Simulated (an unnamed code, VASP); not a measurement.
This is a calculation of MgI2 for the unnamed code.

The input input.yaml:

```yaml
crystal:
  lattice:
    - [4.0840471951, 0.0, 0.0]
    - [-2.0420235975, 3.5368886212, 0.0]
    - [0.0, 0.0, 6.7870156286]
  atoms:
    - { symbol: I, position: [0.6666666667, 0.3333333333, 0.75] }
    - { symbol: I, position: [0.3333333333, 0.6666666667, 0.25] }
    - { symbol: Mg, position: [0.0, 0.0, 0.0] }
hamiltonian:
  xc: r2scan
  pseudopotentials: { kind: paw }
kpoints:
  mp_grid: { grid: [8, 8, 4] }
scf:
  occupations: { method: fermi_dirac, width: 0.05 }
output:
  forces: true
  stress: true
  eigenvalues: true
```

Potentials or basis: unnamed-code PAW.

Launch:

```bash
$ dft run input.yaml --threads 2 --pin off --max-ram 5632MiB --backend cpu --events-out ev --progress --plain --runs-dir out
```

Problem. Translate it to VASP 6.6.1. Potentials there: VASP PAW PBE potentials, release 64 (I, Mg).

Solution. As run (the cutoff follows the program's own potentials):

POSCAR

```
MgI2
1.0
    4.0840471951      0.0000000000      0.0000000000
   -2.0420235975      3.5368886212      0.0000000000
    0.0000000000      0.0000000000      6.7870156286
I Mg
2 1
Direct
    0.6666666667      0.3333333333      0.7500000000
    0.3333333333      0.6666666667      0.2500000000
    0.0000000000      0.0000000000      0.0000000000
```

INCAR.step1

```
SYSTEM = MgI2
PREC = Accurate
ENCUT = 520
ISMEAR = -1
SIGMA = 0.05
LREAL = .FALSE.
LASPH = .TRUE.
NELM = 100
NBANDS = 15
GGA = PE
ALGO = Normal
EDIFF = 1E-4
LWAVE = .TRUE.
LCHARG = .FALSE.
```

The input INCAR.step2:

```
SYSTEM = MgI2
PREC = Accurate
ENCUT = 520
EDIFF = 1E-6
ISMEAR = -1
SIGMA = 0.05
LREAL = .FALSE.
LASPH = .TRUE.
NELM = 100
ALGO = Normal
ISIF = 2
LWAVE = .FALSE.
LCHARG = .FALSE.
METAGGA = R2SCAN
LMIXTAU = .TRUE.
NBANDS = 15
ISTART = 1
```

Contents of KPOINTS:

```
Automatic mesh
0
G
  8 8 4
  0 0 0
```

Potentials or basis: VASP PAW PBE potentials, release 64 (I, Mg).

Run with:

```sh
$ cat potpaw_PBE.64/I/POTCAR potpaw_PBE.64/Mg/POTCAR > POTCAR
$ cp INCAR.step1 INCAR
$ mpirun -np 1 vasp_std > vasp.out
$ cp INCAR.step2 INCAR
$ mpirun -np 1 vasp_std > vasp.out
```

Both were run:

|  | VASP | unnamed code | unnamed code less VASP |
| --- | --- | --- | --- |
| gap on the k mesh at the Fermi level (eV) | 4.12 | 4.15 | +0.029 |
| least direct gap on the mesh (eV) | 4.64 | 4.66 | +0.027 |
| pressure (GPa) | 1.5 | 1.6 | +0.12 |
| traceless stress, the component that is largest in VASP (GPa) | -0.57 | -0.57 | -0.003 |
| rms of the force components (eV/Å) | 0.064 | 0.055 | -0.0086 |

VASP's potentials were made for PBE, not for r2SCAN. Atom by atom the forces differ by 0.009 eV/Å (rms over components). VASP's potentials hold 16 valence electrons a cell and the unnamed code's 44, so a difference there can come from the potentials and not from the codes.

Spin-orbit coupling is off throughout.

Cost of the runs:

- unnamed code: 19 s of wall time on 2 threads of an Intel Xeon at 2.5 GHz (Skylake/Cascade Lake), started by `dft run input.yaml --threads 2 --pin off --max-ram 5632MiB --backend cpu --events-out ev --progress --plain --runs-dir out`.

Each time is that of a single run on a shared host, so it is rough. A time includes anything else that the run computed. The unnamed code was a development build. These times show the scale of the cost.
